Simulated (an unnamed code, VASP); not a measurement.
**Al2GaSb3: VASP beside the unnamed code**

```
CELL_PARAMETERS angstrom
4.39966 0.00000 0.00000
-2.19983 3.81022 0.00000
0.00000 0.00000 10.77468
ATOMIC_POSITIONS crystal
Al 0.00000 0.00000 0.24987
Al 0.66667 0.33333 0.58385
Ga 0.33333 0.66667 0.91646
Sb 0.00000 0.00000 0.99975
Sb 0.66667 0.33333 0.33331
Sb 0.33333 0.66667 0.66674
```

Alike in both runs: functional PBE; k mesh 12 × 12 × 4; occupations gaussian, width 0.02 eV; no spin polarisation.

The unnamed code relaxed the structure, and its values are those at the end. VASP's run is a single point on that final structure, the one shown.

|  | VASP | unnamed code |
| --- | --- | --- |
| version | VASP 6.6.1 | unnamed code |
| potentials or method | VASP PAW PBE potentials, release 64 (Al, Ga_d, Sb) | scalar-relativistic, plane waves, PAW |
| plane-wave cutoff (eV) | 520 | 420 |
| valence electrons in the cell | 34 | 64 |

```csv
,VASP,unnamed code,unnamed code less VASP
gap on the k mesh at the Fermi level (eV),0.39,0.39,+0.001
least direct gap on the mesh (eV),0.39,0.39,+0.001
pressure (GPa),0.1,0.0,-0.14
```

VASP's potentials hold 34 valence electrons a cell and the unnamed code's 64, so a difference there can come from the potentials and not from the codes.

Spin-orbit coupling is off throughout.

How long it took:

- unnamed code: 25 s of wall time on 4 threads of an Arm Neoverse V2, started by `dft run input.yaml --threads 4 --pin off --max-ram 8192MiB --backend cpu --events-out ev --progress --plain --runs-dir out`.

Each time is that of a single run on a shared host, so it is rough. The unnamed code's time covers its whole relaxation, of 2 steps. The unnamed code was a development build. These times show the scale of the cost.
